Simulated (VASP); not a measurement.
# KCl (Fm-3m) in VASP: a series of runs

KCl is run at these levels: PBE; tasks: single point.

Program: VASP 6.6.1. These are calculated values, not measurements. Logs are shortened: lines on timing, memory, paths and dates and some standing lists are left out, and cuts for length are marked.

### 1 The cell of the first run

The structure is cubic, space group Fm-3m (No. 225). The conventional cell has a = 6.378 Å, b = 6.378 Å, c = 6.378 Å, α = 90.00°, β = 90.00°, γ = 90.00°. Within 4.2 Å of K (site symmetry m-3m) lie 6 Cl at 3.19 Å. Within 4.2 Å of Cl (site symmetry m-3m) lie 6 K at 3.19 Å.

### 2 Single point, PBE (Cs replaced by K, lengths x 0.929, strained)

Contents of INCAR:

```
SYSTEM = KCl
PREC = Accurate
ENCUT = 500
EDIFF = 1E-6
ISMEAR = 0
SIGMA = 0.1
LREAL = .False.
LASPH = .True.
NELM = 120
ALGO = Normal
ISIF = 2
LWAVE = .False.
LCHARG = .False.
GGA = PE
NBANDS = 15
GGA_COMPAT = .False.
```

Contents of KPOINTS:

```
regular mesh
0
Gamma
  6 6 6
  0 0 0
```

Contents of POSCAR:

```
KCl
1.0
    0.0000000000      3.1890087349      3.1890087349
    3.1890087349      0.0000000000      3.1890087349
    3.1890087349      3.1890087349      0.0000000000
K Cl
1 1
Direct
    0.0000000000      0.0000000000      0.0000000000
    0.5000000000      0.5000000000      0.5000000000
```

Potentials or basis: VASP PAW PBE potentials, release 64 (K_sv, Cl).

Run with:

```bash
> cat potpaw_PBE.64/K_sv/POTCAR potpaw_PBE.64/Cl/POTCAR > POTCAR
> mpirun -np 1 vasp_std > vasp.out
```

OUTCAR:

```text
SYSTEM = KCl
   PREC = Accurate
   ENCUT = 500
   EDIFF = 1E-6
   ISMEAR = 0
   LREAL = .False.
   LASPH = .True.
   NELM = 120
   ISIF = 2
   GGA = PE

 ion  position               nearest neighbor table
   1  0.000  0.000  0.000-   2 3.19   2 3.19   2 3.19   2 3.19   2 3.19   2 3.19
   2  0.500  0.500  0.500-   1 3.19   1 3.19   1 3.19   1 3.19   1 3.19   1 3.19

  LATTYP: Found a face centered cubic cell.
 ALAT       =     6.3780174698

  Lattice vectors:

 A1 = (   0.0000000000,   3.1890087349,   3.1890087349)
 A2 = (   3.1890087349,   0.0000000000,   3.1890087349)
 A3 = (   3.1890087349,   3.1890087349,   0.0000000000)

Analysis of symmetry for initial positions (statically):
=====================================================================
 Subroutine PRICEL returns:
 Original cell was already a primitive cell.

 Routine SETGRP: Setting up the symmetry group for a
 face centered cubic supercell.

 Subroutine GETGRP returns: Found 48 space group operations
 (whereof 48 operations were pure point group operations)
 out of a pool of 48 trial point group operations.

The static configuration has the point symmetry O_h .

Analysis of symmetry for dynamics (positions and initial velocities):
=====================================================================
 Subroutine PRICEL returns:
 Original cell was already a primitive cell.

 Routine SETGRP: Setting up the symmetry group for a
 face centered cubic supercell.

 Subroutine GETGRP returns: Found 48 space group operations
 (whereof 48 operations were pure point group operations)
 out of a pool of 48 trial point group operations.

The dynamic configuration has the point symmetry O_h .

 Subroutine INISYM returns: Found 48 space group operations
 (whereof 48 operations are pure point group operations),
 and found     1 'primitive' translations

----------------------------------------------------------------------------------------

                                     Primitive cell

  volume of cell :      64.8630

  direct lattice vectors                    reciprocal lattice vectors
     0.000000000  3.189008735  3.189008735    -0.156788533  0.156788533  0.156788533
     3.189008735  0.000000000  3.189008735     0.156788533 -0.156788533  0.156788533
     3.189008735  3.189008735  0.000000000     0.156788533  0.156788533 -0.156788533

  length of vectors
     4.509939403  4.509939403  4.509939403     0.271565705  0.271565705  0.271565705

  position of ions in fractional coordinates (direct lattice)
     0.000000000  0.000000000  0.000000000
     0.500000000  0.500000000  0.500000000

  ion indices of the primitive-cell ions
   primitive index   ion index
                 1           1
                 2           2

----------------------------------------------------------------------------------------

 KPOINTS: regular mesh

Automatic generation of k-mesh.
 Grid dimensions read from file:
 generate k-points for:    6    6    6

 Generating k-lattice:

  Cartesian coordinates                     Fractional coordinates (reciprocal lattice)
    -0.026131422  0.026131422  0.026131422     0.166666667  0.000000000  0.000000000
     0.026131422 -0.026131422  0.026131422     0.000000000  0.166666667  0.000000000
     0.026131422  0.026131422 -0.026131422     0.000000000  0.000000000  0.166666667

  Length of vectors
     0.045260951  0.045260951  0.045260951

  Shift w.r.t. Gamma in fractional coordinates (k-lattice)
     0.000000000  0.000000000  0.000000000

 Subroutine IBZKPT returns following result:
 ===========================================

 Found     16 irreducible k-points:

 Following reciprocal coordinates:
            Coordinates               Weight
  0.000000  0.000000  0.000000      1.000000
  0.166667  0.000000  0.000000      8.000000
  0.333333  0.000000  0.000000      8.000000
  0.500000  0.000000  0.000000      4.000000
  0.166667  0.166667  0.000000      6.000000
  0.333333  0.166667  0.000000     24.000000
[... 8 lines left out ...]
 -0.333333  0.333333  0.166667     24.000000
 -0.333333  0.500000  0.166667     12.000000
   k-points           NKPTS =     16   k-points in BZ     NKDIM =     16   number of bands    NBANDS=     15
   number of dos      NEDOS =    301   number of ions     NIONS =      2
   total plane-waves  NPLWV =  46656
   dimension x,y,z NGX =    36 NGY =   36 NGZ =   36
   dimension x,y,z NGXF=    72 NGYF=   72 NGZF=   72
   ions per type =               1   1
   NGX,Y,Z   is equivalent  to a cutoff of  13.27, 13.27, 13.27 a.u.
   NGXF,Y,Z  is equivalent  to a cutoff of  26.54, 26.54, 26.54 a.u.
 SYSTEM =  KCl
   PREC   = accura    normal or accurate (medium, high low for compatibility)
   ISTART =      0    job   : 0-new  1-cont  2-samecut
   ICHARG =      2    charge: 1-file 2-atom 10-const
   ISPIN  =      1    spin polarized calculation?
   LNONCOLLINEAR =      F non collinear calculations
   LSORBIT =      F    spin-orbit coupling
   LASPH  =      T    aspherical Exc in radial PAW
   ENCUT  =  500.0 eV  36.75 Ry    6.06 a.u.   8.22  8.22  8.22*2*pi/ulx,y,z
   NELM   =    120;   NELMIN=  2; NELMDL= -5     # of ELM steps
   EDIFF  = 0.1E-05   stopping-criterion for ELM
   LREAL  =      F    real-space projection
   EDIFFG = 0.1E-04   stopping-criterion for IOM
   NSW    =      0    number of steps for IOM
   IBRION =     -1    ionic relax: 0-MD 1-quasi-New 2-CG
   NFREE  =      0    steps in history (QN), initial steepest desc. (CG)
   ISIF   =      2    stress and relaxation
   ISYM   =      2    0-nonsym 1-usesym 2-fastsym
   POTIM  = 0.5000    time-step for ionic-motion
   TEBEG  =    0.0;   TEEND  =   0.0 temperature during run
   PSTRESS=    0.0 pullay stress
   NELECT =      16.0000    total number of electrons
   NUPDOWN=      -1.0000    fix difference up-down
   EMIN   =  10.00;   EMAX   =-10.00  energy-range for DOS
   EFERMI =   0.00;   METHOD = LEGACY
   ISMEAR =     0;   SIGMA  =   0.10  broadening in eV -4-tet -1-fermi 0-gaus
   EFERMI_NEDOS =   21; number of points for ismear=-14 and -15
   IALGO  =     38    algorithm
   IMIX   =      4    mixing-type and parameters
     AMIX     =   0.40;   BMIX     =  1.00
     AMIX_MAG =   1.60;   BMIX_MAG =  1.00
  volume/ion in A,a.u.               =      32.43       218.86
  Fermi-wavevector in a.u.,A,eV,Ry     =   1.026713  1.940206 14.342444  1.054140
  Thomas-Fermi vector in A             =   2.160620
   LORBIT       =      0    0 simple, 1 ext, 2 COOP (PROOUT), +10 PAW based schemes
   GGA     = PE    functional components
   LHFCALC =     F    Hartree Fock is set to
   AEXX    =    0.0000 exact exchange contribution
   IVDW    =     0    specifies the selected vdW correction
   LEPSILON=     F    determine dielectric tensor
   LRPA    =     F    only Hartree local field effects (RPA)
 non-spin polarized calculation
 Gauss-broadening in eV      SIGMA  =   0.10
  energy-cutoff  :      500.00
  volume of cell :       64.86
 maximum number of plane-waves:      1676
 NGX is ok and might be reduce to    36
   NGX = 17   NGY = 17   NGZ = 17

 number of electron      15.9999998 magnetization

 Free energy of the ion-electron system (eV)
  ---------------------------------------------------
  ext. energy  EPLUGINS =         0.00000000
  ---------------------------------------------------
  free energy    TOTEN  =        -6.81075740 eV

  energy without entropy =       -6.81075740  energy(sigma->0) =       -6.81075740

 E-fermi :  -1.5076     XC(G=0):  -7.3761

 val. band max:       -1.9972501713   @ k =   0.0000   0.0000   0.0000
 cond. band min:       3.0531228065   @ k =   0.0000   0.0000   0.0000
 fundamental gap:      5.0503729779
 Fermi energy:        -1.5075844670

 k-point     1 :       0.0000    0.0000    0.0000
  band No.  band energies     occupation
      1     -29.2958      2.00000
      2     -14.0715      2.00000
      3     -12.7555      2.00000
      4     -12.7555      2.00000
      5     -12.7555      2.00000
      6      -1.9973      2.00000
      7      -1.9973      2.00000
      8      -1.9973      2.00000
      9       3.0531      0.00000
     10       6.3575      0.00000
     11       6.3575      0.00000
     12       6.3575      0.00000
     13       7.2121      0.00000
     14       7.2121      0.00000
     15      10.8380      0.00000

 k-point     2 :       0.1667    0.0000    0.0000
  band No.  band energies     occupation
      1     -29.2937      2.00000
      2     -14.1192      2.00000
      3     -12.7577      2.00000
      4     -12.7577      2.00000
      5     -12.6959      2.00000
      6      -2.2904      2.00000
      7      -2.0744      2.00000
      8      -2.0744      2.00000
      9       3.6655      0.00000
     10       6.1786      0.00000
     11       6.6877      0.00000
     12       6.6877      0.00000
     13       7.5598      0.00000
     14       7.5598      0.00000
     15      11.6920      0.00000

 k-point     3 :       0.3333    0.0000    0.0000
  band No.  band energies     occupation
      1     -29.2894      2.00000
      2     -14.2044      2.00000
      3     -12.7619      2.00000
      4     -12.7619      2.00000
      5     -12.5864      2.00000
      6      -2.7742      2.00000
      7      -2.2212      2.00000
      8      -2.2212      2.00000
      9       4.8885      0.00000
     10       6.1817      0.00000
     11       7.5813      0.00000
     12       7.5813      0.00000
     13       8.4425      0.00000
     14       8.4425      0.00000
     15      10.5863      0.00000
[... 199 lines left out ...]
 k-point    15 :      -0.3333    0.3333    0.1667
  band No.  band energies     occupation
      1     -29.2853      2.00000
      2     -14.1179      2.00000
      3     -12.8208      2.00000
      4     -12.8050      2.00000
      5     -12.6498      2.00000
      6      -2.6666      2.00000
      7      -2.4115      2.00000
      8      -2.3258      2.00000
      9       5.8748      0.00000
     10       6.1108      0.00000
     11       7.5653      0.00000
     12       7.8447      0.00000
     13       9.0479      0.00000
     14       9.5649      0.00000
     15       9.7174      0.00000

 k-point    16 :      -0.3333    0.5000    0.1667
  band No.  band energies     occupation
      1     -29.2847      2.00000
      2     -14.0487      2.00000
      3     -12.8577      2.00000
      4     -12.8212      2.00000
      5     -12.7048      2.00000
      6      -2.5440      2.00000
      7      -2.3901      2.00000
      8      -2.3394      2.00000
      9       5.2444      0.00000
     10       6.8048      0.00000
     11       6.8864      0.00000
     12       8.0019      0.00000
     13       8.8137      0.00000
     14       9.5477      0.00000
     15      10.0709      0.00000

------------------------ aborting loop because EDIFF is reached ----------------------------------------

  FORCE on cell =-STRESS in cart. coord.  units (eV):
  Direction    XX          YY          ZZ          XY          YZ          ZX
  --------------------------------------------------------------------------------------
  -------------------------------------------------------------------------------------
  Total        0.0148861      0.0148861      0.0148861      0.0000000      0.0000000     -0.0000000
  in kB        0.3677004      0.3677004      0.3677004      0.0000000      0.0000000     -0.0000000
  external PRESSURE =       0.3677004 kB  Pullay stress =       0.0000000 kB

 VOLUME and BASIS-vectors are now :
 -----------------------------------------------------------------------------
  energy-cutoff  :      500.00
  volume of cell :       64.86
      direct lattice vectors                 reciprocal lattice vectors
     0.000000000  3.189008735  3.189008735    -0.156788533  0.156788533  0.156788533
     3.189008735  0.000000000  3.189008735     0.156788533 -0.156788533  0.156788533
     3.189008735  3.189008735  0.000000000     0.156788533  0.156788533 -0.156788533

 POSITION                                       TOTAL-FORCE (eV/Angst)
 -----------------------------------------------------------------------------------
      0.00000      0.00000      0.00000         0.000000      0.000000     -0.000000
      3.18901      3.18901      3.18901        -0.000000     -0.000000      0.000000
 -----------------------------------------------------------------------------------
    total drift:                                0.000000      0.000000      0.000000

  FREE ENERGIE OF THE ION-ELECTRON SYSTEM (eV)
  ---------------------------------------------------
  free  energy   TOTEN  =        -6.8107574036 eV

  energy  without entropy=       -6.8107574036  energy(sigma->0) =       -6.81075740
```

Wall time 28 s (1 thread of Intel Xeon 8259CL, shared host); peak memory 0.2 GiB.

What came out:

| Property | Result |
| --- | --- |
| Free energy | -6.8108 eV |
| Pressure | 0.0 GPa |
| Band gap on the k mesh | 5.05 eV, direct |

Caveat: the cell differs from its parent crystal (Cs replaced by K, lengths x 0.929, strained).

(Part 1 of 2 ends here.)
